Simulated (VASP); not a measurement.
A run of VASP 6.6.1 is set up as follows.

Contents of INCAR:

```
SYSTEM = Cd2SeS
  PREC = Accurate
  ENCUT = 400
  EDIFF = 1E-6
  ISMEAR = -1
  SIGMA = 0.05
  LREAL = .False.
  LASPH = .True.
  NELM = 120
  ALGO = Normal
  ISIF = 2
  LWAVE = .False.
  LCHARG = .False.
  GGA = PS
  NBANDS = 26
  GGA_COMPAT = .False.
```

File KPOINTS:

```
regular mesh
0
Gamma
  4 4 2
  0 0 0
```

The input POSCAR:

```
Cd2SeS
1.0
    4.3022250000      0.0000000000      0.0000000000
   -2.1511120000      3.7258360000      0.0000000000
    0.0000000000      0.0000000000      6.7469850000
Cd S Se
2 1 1
Direct
    0.6310520000      0.3071080000      0.4770560000
    0.3210410000      0.6424860000      0.9958820000
    0.3234340000      0.6605010000      0.3487000000
    0.6624770000      0.3250990000      0.8333030000
```

Potentials or basis: VASP PAW PBE potentials, release 64 (Cd, S, Se).

The run is started by

```bash
$ cat potpaw_PBE.64/Cd/POTCAR potpaw_PBE.64/S/POTCAR potpaw_PBE.64/Se/POTCAR > POTCAR
$ mpirun -np 1 vasp_std > vasp.out
```

Q: Estimate the pressure.

A: 0.2 GPa.

Q: Estimate the band gap on the k mesh.

A: 0.67 eV, direct.

Forces on the atoms (eV/Å):
```
Cd   0.079  0.184 -1.674
Cd   0.030  0.155 -1.125
S   -0.143 -0.219  0.803
Se   0.034 -0.121  1.997
```

Caveat: the k points lie up to 0.47 Å⁻¹ apart; the PAW data sets were made with another functional, which shifts forces and pressure a little.

The PBEsol single point behind this (4 atoms in its input) took 36 s of wall time on one MPI rank of Intel Xeon Platinum 8375C (Ice Lake). The host was shared with other jobs.
